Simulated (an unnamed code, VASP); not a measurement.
# Ta2C: VASP beside the unnamed code

```
CELL_PARAMETERS angstrom
3.12700 0.02787 0.02452
-1.53937 2.64714 -0.01139
0.03905 0.00160 4.98405
ATOMIC_POSITIONS crystal
Ta 0.31810 0.65334 0.25284
Ta 0.64589 0.29610 0.73947
C 0.00368 0.99167 0.99727
```

Change from the starting cell: kmesh displaced: [8, 8, 4] Gamma-centred.

Alike in both runs: task single point; functional PBEsol; k mesh 8 × 8 × 4; occupations gaussian, width 0.1 eV; no spin polarisation.

```csv
,VASP,unnamed code
version,VASP 6.6.1,unnamed code
potentials or method,"VASP PAW PBE potentials, release 64 (Ta_pv, C), cutoff 520 eV","scalar-relativistic, plane waves, PAW"
valence electrons in the cell,26,30
```

```tsv
	VASP	unnamed code	unnamed code less VASP
gap on the k mesh at the Fermi level (eV)	none	none	-
pressure (GPa)	-4.6	-5.1	-0.45
traceless stress, the component that is largest in VASP (GPa)	4.29	4.29	+0.007
rms of the force components (eV/Å)	0.516	0.524	+0.0081
```

VASP's potentials were made for PBE, not for PBEsol. Atom by atom the forces differ by 0.021 eV/Å (rms over components). A gap of «none» marks a metal or a gap that the smearing closes. VASP's potentials hold 26 valence electrons a cell and the unnamed code's 30, so a difference there can come from the potentials and not from the codes.

Spin-orbit coupling is off throughout.
